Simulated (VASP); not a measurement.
# CsPbBr3 (Pm-3m) in VASP: a series of runs

Runs on CsPbBr3. Level: r2SCAN. Tasks: single point, relaxation of cell and atoms.

Program: VASP 6.6.1. These are calculated values, not measurements. Logs are shortened: lines on timing, memory, paths and dates and some standing lists are left out, and cuts for length are marked.

### Step 1. The cell of the first run

The structure is cubic, space group Pm-3m (No. 221). The conventional cell has a = 5.949 Å, b = 5.949 Å, c = 5.949 Å, α = 90.00°, β = 90.00°, γ = 90.00°. Cs (site symmetry m-3m) has 12 Br at 4.21 Å and 8 Pb at 5.15 Å within 5.5 Å. Within 3.9 Å of Pb (site symmetry m-3m) lie 6 Br at 2.97 Å. Within 3.9 Å of Br (site symmetry 4/mmm) lie 2 Pb at 2.97 Å.

### Step 2. Single point, r2SCAN

Contents of POSCAR:

```
CsPbBr3
1.0
   -5.9486308200      5.9486308200      5.9486308200
    5.9486308200     -5.9486308200      5.9486308200
    5.9486308200      5.9486308200     -5.9486308200
Cs Pb Br
4 4 12
Direct
    0.0000000000      0.0000000000      0.0000000000
    0.5000000000      0.5000000000      0.0000000000
    0.5000000000      0.0000000000      0.5000000000
    0.0000000000      0.5000000000      0.5000000000
    0.5000000000      0.5000000000      0.5000000000
    0.0000000000      0.0000000000      0.5000000000
    0.0000000000      0.5000000000      0.0000000000
    0.5000000000      0.0000000000      0.0000000000
    0.2500000000      0.2500000000      0.5000000000
    0.7500000000      0.7500000000      0.5000000000
    0.7500000000      0.2500000000      0.0000000000
    0.2500000000      0.7500000000      0.0000000000
    0.2500000000      0.5000000000      0.2500000000
    0.7500000000      0.0000000000      0.2500000000
    0.7500000000      0.5000000000      0.7500000000
    0.2500000000      0.0000000000      0.7500000000
    0.5000000000      0.2500000000      0.2500000000
    0.0000000000      0.7500000000      0.2500000000
    0.0000000000      0.2500000000      0.7500000000
    0.5000000000      0.7500000000      0.7500000000
```

Contents of INCAR.step1:

```
SYSTEM = CsPbBr3
ALGO = Normal
EDIFF = 1E-4
ENCUT = 520
GGA = PE
ISMEAR = 0
LASPH = .True.
LCHARG = .False.
LREAL = Auto
LWAVE = .True.
NBANDS = 104
NELM = 100
PREC = Accurate
SIGMA = 0.02
```

Contents of INCAR.step2:

```
SYSTEM = CsPbBr3
ALGO = Normal
EDIFF = 1E-6
ENCUT = 520
ISIF = 2
ISMEAR = 0
ISTART = 1
LASPH = .True.
LCHARG = .False.
LMIXTAU = .True.
LREAL = Auto
LWAVE = .False.
METAGGA = R2SCAN
NBANDS = 104
NELM = 100
PREC = Accurate
SIGMA = 0.02
```

Contents of KPOINTS:

```
Automatic mesh
0
Gamma
  2 2 2
  0.5 0.5 0.5
```

Potentials or basis: VASP PAW PBE potentials, release 64 (Cs_sv, Pb_d, Br).

On the command line:

```
> cat potpaw_PBE.64/Cs_sv/POTCAR potpaw_PBE.64/Pb_d/POTCAR potpaw_PBE.64/Br/POTCAR > POTCAR
> cp INCAR.step1 INCAR
> mpirun -np 1 vasp_std > vasp.out
> cp INCAR.step2 INCAR
> mpirun -np 1 vasp_std > vasp.out
```

OUTCAR:

```text
SYSTEM = CsPbBr3
   EDIFF = 1E-6
   ENCUT = 520
   ISIF = 2
   ISMEAR = 0
   ISTART = 1
   LASPH = .True.
   LREAL = Auto
   METAGGA = R2SCAN
   NELM = 100
   PREC = Accurate

 ion  position               nearest neighbor table
   1  0.000  0.000  0.000-
   2  0.500  0.500  0.000-
   3  0.500  0.000  0.500-
   4  0.000  0.500  0.500-
   5  0.500  0.500  0.500-   9 2.97  10 2.97  13 2.97  15 2.97  17 2.97  20 2.97
   6  0.000  0.000  0.500-   9 2.97  10 2.97  14 2.97  16 2.97  18 2.97  19 2.97
   7  0.000  0.500  0.000-  11 2.97  12 2.97  13 2.97  15 2.97  18 2.97  19 2.97
   8  0.500  0.000  0.000-  11 2.97  12 2.97  14 2.97  16 2.97  17 2.97  20 2.97
   9  0.250  0.250  0.500-   5 2.97   6 2.97
  10  0.750  0.750  0.500-   5 2.97   6 2.97
  11  0.750  0.250  0.000-   7 2.97   8 2.97
  12  0.250  0.750  0.000-   7 2.97   8 2.97
  13  0.250  0.500  0.250-   5 2.97   7 2.97
  14  0.750  0.000  0.250-   6 2.97   8 2.97
  15  0.750  0.500  0.750-   5 2.97   7 2.97
  16  0.250  0.000  0.750-   6 2.97   8 2.97
  17  0.500  0.250  0.250-   5 2.97   8 2.97
  18  0.000  0.750  0.250-   6 2.97   7 2.97
  19  0.000  0.250  0.750-   6 2.97   7 2.97
  20  0.500  0.750  0.750-   5 2.97   8 2.97

  LATTYP: Found a body centered cubic cell.
 ALAT       =    11.8972616400

  Lattice vectors:

 A1 = (  -5.9486308200,   5.9486308200,   5.9486308200)
 A2 = (   5.9486308200,  -5.9486308200,   5.9486308200)
 A3 = (   5.9486308200,   5.9486308200,  -5.9486308200)

Analysis of symmetry for initial positions (statically):
=====================================================================
 Subroutine PRICEL returns following result:

  LATTYP: Found a simple cubic cell.
 ALAT       =     5.9486308200

  Lattice vectors:

 A1 = (   0.0000000000,   5.9486308200,   0.0000000000)
 A2 = (   5.9486308200,   0.0000000000,   0.0000000000)
 A3 = (   0.0000000000,   0.0000000000,  -5.9486308200)

   4 primitive cells build up your supercell.

 Routine SETGRP: Setting up the symmetry group for a
 body centered cubic supercell.

 Subroutine GETGRP returns: Found 48 space group operations
 (whereof 48 operations were pure point group operations)
 out of a pool of 48 trial point group operations.

The static configuration has the point symmetry O_h .

Analysis of symmetry for dynamics (positions and initial velocities):
=====================================================================
 Subroutine PRICEL returns following result:

  LATTYP: Found a simple cubic cell.
[... 112 lines left out ...]
   NUPDOWN=      -1.0000    fix difference up-down
   EMIN   =  10.00;   EMAX   =-10.00  energy-range for DOS
   EFERMI =   0.00;   METHOD = LEGACY
   ISMEAR =     0;   SIGMA  =   0.02  broadening in eV -4-tet -1-fermi 0-gaus
   EFERMI_NEDOS =   21; number of points for ismear=-14 and -15
   IALGO  =     38    algorithm
   IMIX   =      4    mixing-type and parameters
     AMIX     =   0.40;   BMIX     =  1.00
     AMIX_MAG =   1.60;   BMIX_MAG =  1.00
  volume/ion in A,a.u.               =      42.10       284.10
  Fermi-wavevector in a.u.,A,eV,Ry     =   0.971573  1.836006 12.843271  0.943954
  Thomas-Fermi vector in A             =   2.101801
   LORBIT       =      0    0 simple, 1 ext, 2 COOP (PROOUT), +10 PAW based schemes
   METAGGA = R2SCAN    functional components
   LHFCALC =     F    Hartree Fock is set to
   AEXX    =    0.0000 exact exchange contribution
   IVDW    =     0    specifies the selected vdW correction
   LEPSILON=     F    determine dielectric tensor
   LRPA    =     F    only Hartree local field effects (RPA)
 non-spin polarized calculation
 Gauss-broadening in eV      SIGMA  =   0.02
  energy-cutoff  :      520.00
  volume of cell :      842.00
 maximum number of plane-waves:     22698
 NGX is ok and might be reduce to    80
   NGX = 39   NGY = 39   NGZ = 39

 number of electron     175.9999969 magnetization

 Free energy of the ion-electron system (eV)
  ---------------------------------------------------
  ext. energy  EPLUGINS =         0.00000000
  ---------------------------------------------------
  free energy    TOTEN  =      -513.84046536 eV

  energy without entropy =     -513.84046536  energy(sigma->0) =     -513.84046536

 E-fermi :   0.1962     XC(G=0):  -7.8615

 val. band max:        0.0842441928   @ k =  -0.2500   0.2500   0.2500
 cond. band min:       2.9342100666   @ k =  -0.2500   0.2500   0.2500
 fundamental gap:      2.8499658739
 Fermi energy:         0.1962242160

 k-point     1 :       0.2500    0.2500    0.2500
  band No.  band energies     occupation
      1     -21.3255      2.00000
      2     -21.3255      2.00000
      3     -21.3255      2.00000
      4     -21.3255      2.00000
      5     -16.6708      2.00000
      6     -16.6708      2.00000
[... 92 lines left out ...]
     99       4.7753      0.00000
    100       4.7753      0.00000

 k-point     2 :      -0.2500    0.2500    0.2500
  band No.  band energies     occupation
      1     -21.3263      2.00000
      2     -21.3255      2.00000
      3     -21.3255      2.00000
      4     -21.3248      2.00000
      5     -16.7134      2.00000
      6     -16.6963      2.00000
[... 92 lines left out ...]
     99       5.7681      0.00000
    100       6.0958      0.00000
 [bands above 100 left out]

------------------------ aborting loop because EDIFF is reached ----------------------------------------

  FORCE on cell =-STRESS in cart. coord.  units (eV):
  Direction    XX          YY          ZZ          XY          YZ          ZX
  --------------------------------------------------------------------------------------
  -------------------------------------------------------------------------------------
  Total       -0.3305598     -0.3305598     -0.3305598      0.0000000      0.0000000     -0.0000000
  in kB       -0.6289985     -0.6289985     -0.6289985      0.0000000      0.0000000     -0.0000000
  external PRESSURE =      -0.6289985 kB  Pullay stress =       0.0000000 kB

 VOLUME and BASIS-vectors are now :
 -----------------------------------------------------------------------------
  energy-cutoff  :      520.00
  volume of cell :      842.00
      direct lattice vectors                 reciprocal lattice vectors
    -5.948630820  5.948630820  5.948630820     0.000000000  0.084052955  0.084052955
     5.948630820 -5.948630820  5.948630820     0.084052955  0.000000000  0.084052955
     5.948630820  5.948630820 -5.948630820     0.084052955  0.084052955  0.000000000

 POSITION                                       TOTAL-FORCE (eV/Angst)
 -----------------------------------------------------------------------------------
      0.00000      0.00000      0.00000        -0.000000      0.000000     -0.000000
      0.00000      0.00000      5.94863        -0.000000      0.000000     -0.000000
      0.00000      5.94863      0.00000        -0.000000      0.000000     -0.000000
      5.94863      0.00000      0.00000        -0.000000      0.000000     -0.000000
      2.97432      2.97432      2.97432         0.000000     -0.000000      0.000000
      2.97432      2.97432     -2.97432         0.000000     -0.000000      0.000000
[... 12 lines left out ...]
      5.94863      2.97432     -2.97432        -0.000000      0.000000      0.000000
      5.94863      2.97432      2.97432        -0.000000      0.000000     -0.000000
 -----------------------------------------------------------------------------------
    total drift:                                0.000000      0.000000     -0.000000

  FREE ENERGIE OF THE ION-ELECTRON SYSTEM (eV)
  ---------------------------------------------------
  free  energy   TOTEN  =      -513.8404653551 eV

  energy  without entropy=     -513.8404653551  energy(sigma->0) =     -513.84046536
```

OSZICAR.step1:

```text
N       E                     dE             d eps       ncg     rms          rms(c)
DAV:   1     0.167756719395E+04    0.16776E+04   -0.73331E+04   416   0.149E+03
DAV:   2     0.201070940980E+03   -0.14765E+04   -0.14132E+04   488   0.344E+02
DAV:   3    -0.570758935167E+02   -0.25815E+03   -0.25640E+03   576   0.171E+02
DAV:   4    -0.655880792638E+02   -0.85122E+01   -0.84766E+01   488   0.393E+01
DAV:   5    -0.659824893553E+02   -0.39441E+00   -0.39419E+00   568   0.752E+00    0.816E+00
DAV:   6    -0.636020754037E+02    0.23804E+01   -0.41632E+00   592   0.101E+01    0.473E+00
DAV:   7    -0.634081290717E+02    0.19395E+00   -0.24236E+00   584   0.447E+00    0.202E+00
DAV:   8    -0.634478925942E+02   -0.39764E-01   -0.30416E-01   552   0.238E+00    0.480E-01
DAV:   9    -0.634472889497E+02    0.60364E-03   -0.39754E-02   584   0.831E-01    0.205E-01
DAV:  10    -0.634492104244E+02   -0.19215E-02   -0.60881E-03   520   0.212E-01    0.123E-01
DAV:  11    -0.634497730701E+02   -0.56265E-03   -0.11727E-03   456   0.160E-01    0.189E-02
DAV:  12    -0.634497973749E+02   -0.24305E-04   -0.14959E-04   312   0.506E-02
   1 F= -.63449797E+02 E0= -.63449797E+02  d E =-.502587E-28
```

Wall time 13 min (1 thread of Intel Xeon 6975P-C (Granite Rapids), shared host); peak memory 1.1 GiB.

Results:

```yaml
Free_energy: -513.8405 eV
Pressure: -0.1 GPa
Band_gap_on_the_k_mesh: 2.85 eV
```

Levels at points of the mesh, in eV from the valence-band top:
```csv
k point,band 84,band 85,band 86,band 87,band 88,band 89,band 90,band 91,band 92,band 93
"(0.25, 0.25, 0.25)",-1.31,-1.30,-1.30,-1.30,-1.30,4.65,4.65,4.65,4.65,4.65
```

Caveat: the PAW data sets were made with another functional, which shifts forces and pressure a little; spin-orbit coupling is left out, which moves the levels of the heavy elements. A k mesh can miss the band edges.

### Step 3. Single point, r2SCAN

Contents of POSCAR:

```
CsPbBr3
1.0
    5.9486308200      0.0000000000      0.0000000000
    0.0000000000      5.9486308200      0.0000000000
    0.0000000000      0.0000000000      5.9486308200
Cs Pb Br
1 1 3
Direct
    0.0000000000      0.0000000000      0.0000000000
    0.5000000000      0.5000000000      0.5000000000
    0.5000000000      0.5000000000      0.0000000000
    0.5000000000      0.0000000000      0.5000000000
    0.0000000000      0.5000000000      0.5000000000
```

Contents of INCAR.step1:

```
ALGO = Normal
EDIFF = 1E-4
ENCUT = 520
GGA = PE
ISMEAR = 0
LASPH = True
LCHARG = False
LREAL = False
LWAVE = True
NBANDS = 30
NELM = 100
PREC = Accurate
SIGMA = 0.02
```

Contents of INCAR.step2:

```
ALGO = Normal
EDIFF = 1E-6
ENCUT = 520
ISIF = 2
ISMEAR = 0
ISTART = 1
LASPH = True
LCHARG = False
LMIXTAU = True
LREAL = False
LWAVE = False
METAGGA = R2SCAN
NBANDS = 30
NELM = 100
PREC = Accurate
SIGMA = 0.02
```

Contents of KPOINTS:

```
k-points
0
Gamma
  4 4 4
```

Potentials or basis: VASP PAW PBE potentials, release 64 (Cs_sv, Pb_d, Br).

On the command line:

```
> cat potpaw_PBE.64/Cs_sv/POTCAR potpaw_PBE.64/Pb_d/POTCAR potpaw_PBE.64/Br/POTCAR > POTCAR
> cp INCAR.step1 INCAR
> mpirun -np 1 vasp_std > vasp.out
> cp INCAR.step2 INCAR
> mpirun -np 1 vasp_std > vasp.out
```

Run time: 2.3 min. Hardware: 1 thread of Intel Xeon 6975P-C (Granite Rapids), shared host; peak memory 0.39 GiB.

The run converged. Its results:

* Free energy: -128.4580 eV
* Pressure: 0.0 GPa
* Band gap on the k mesh: 2.07 eV, direct

Levels at points of the mesh, in eV from the valence-band top:
```csv
k point,band 18,band 19,band 20,band 21,band 22,band 23,band 24,band 25,band 26,band 27
"(0.00, 0.00, 0.00)",-2.05,-2.05,-1.94,-1.94,-1.94,3.68,4.73,4.73,5.55,5.55
"(0.50, 0.00, 0.00)",-2.18,-2.16,-2.04,-2.04,-1.38,3.03,5.08,5.65,5.71,5.75
"(0.50, 0.50, 0.00)",-2.25,-2.25,-2.20,-1.59,-0.68,2.58,2.58,5.31,5.86,6.30
"(0.50, 0.50, 0.50)",-2.19,-1.58,-1.58,-1.58,0.00,2.07,2.07,2.07,5.26,5.86
```

Caveat: the PAW data sets were made with another functional, which shifts forces and pressure a little; spin-orbit coupling is left out, which moves the levels of the heavy elements.

### Step 4. Relaxation of cell and atoms, r2SCAN

POSCAR is that of step 3.

Contents of INCAR.step1:

```
PREC = Accurate
ENCUT = 600
ISMEAR = 0
SIGMA = 0.02
LREAL = F
LASPH = T
NELM = 100
GGA = PE
ALGO = Normal
EDIFF = 1E-4
LWAVE = T
LCHARG = F
```

Contents of INCAR.step2:

```
PREC = Accurate
ENCUT = 600
EDIFF = 1E-6
ISMEAR = 0
SIGMA = 0.02
LREAL = F
LASPH = T
NELM = 100
ALGO = Normal
ISIF = 3
LWAVE = F
LCHARG = F
METAGGA = R2SCAN
LMIXTAU = T
IBRION = 2
NSW = 100
EDIFFG = -0.005
ISTART = 1
```

Contents of KPOINTS:

```
regular mesh
0
Gamma
  4 4 4
```

On the command line:

```
> cat potpaw_PBE.64/Cs_sv/POTCAR potpaw_PBE.64/Pb_d/POTCAR potpaw_PBE.64/Br/POTCAR > POTCAR
> cp INCAR.step1 INCAR
> mpirun -np 1 vasp_std > vasp.out
> cp INCAR.step2 INCAR
> mpirun -np 1 vasp_std > vasp.out
```

Run time: 10 min. Hardware: 1 thread of AMD EPYC 7R43 (Zen 3), shared host; peak memory 0.37 GiB.

Results (log left out):

```
Free energy                            : -128.4595 eV
Relaxed volume                         : 42.04 Å³/atom
Relaxed cell                           : a = 5.946 Å, b = 5.946 Å, c = 5.946 Å, α = 90.00°, β = 90.00°, γ = 90.00°
Space group after relaxing (to 0.05 Å) : Pm-3m (No. 221)
Energy gained by relaxing              : 0.0 meV/atom
Ionic steps                            : 2
Pressure after relaxing                : 0.0 GPa
Band gap on the k mesh                 : 2.06 eV, direct
```

Final structure:
```
Cs Pb Br
1.0
     5.94572    0.00000    0.00000
     0.00000    5.94572    0.00000
     0.00000    0.00000    5.94572
Cs Pb Br
1 1 3
Direct
  0.00000 0.00000 0.00000
  0.50000 0.50000 0.50000
  0.50000 0.50000 0.00000
  0.50000 0.00000 0.50000
  0.00000 0.50000 0.50000
```

Levels at points of the mesh, in eV from the valence-band top:
```
           k point  band 18  band 19  band 20  band 21  band 22  band 23  band 24  band 25  band 26
(0.00, 0.00, 0.00)    -2.06    -2.06    -1.95    -1.95    -1.95     3.67     4.72     4.72     5.54
(0.50, 0.00, 0.00)    -2.19    -2.17    -2.05    -2.05    -1.39     3.03     5.08     5.65     5.70
(0.50, 0.50, 0.00)    -2.26    -2.26    -2.21    -1.60    -0.68     2.57     2.57     5.31     5.85
(0.50, 0.50, 0.50)    -2.20    -1.59    -1.59    -1.59     0.00     2.06     2.06     2.06     5.25
```

Caveat: the PAW data sets were made with another functional, which shifts forces and pressure a little; spin-orbit coupling is left out, which moves the levels of the heavy elements.

### Step 5. The runs side by side

```tsv
task	cell	k mesh	cutoff (eV)	gap on the mesh (eV)	pressure (GPa)
single point	a = 10.303 Å, angles 109.5°, 20 atoms	2 × 2 × 2, shifted	520	2.85	-0.1
single point	a = 5.949 Å, 5 atoms	4 × 4 × 4	520	2.07	0.0
relaxation of cell and atoms	relaxed from a = 5.949 Å, 5 atoms	4 × 4 × 4	600	2.06	0.0
```

Alike in all rows: level r2SCAN; potentials or basis VASP PAW PBE potentials, release 64 (Cs_sv, Pb_d, Br); no spin polarisation; smearing gaussian 0.02 eV.

Caveats: the PAW data sets were made with another functional, which shifts forces and pressure a little; spin-orbit coupling is left out, which moves the levels of the heavy elements.

Absolute energies hang on the potentials; compare differences alone.
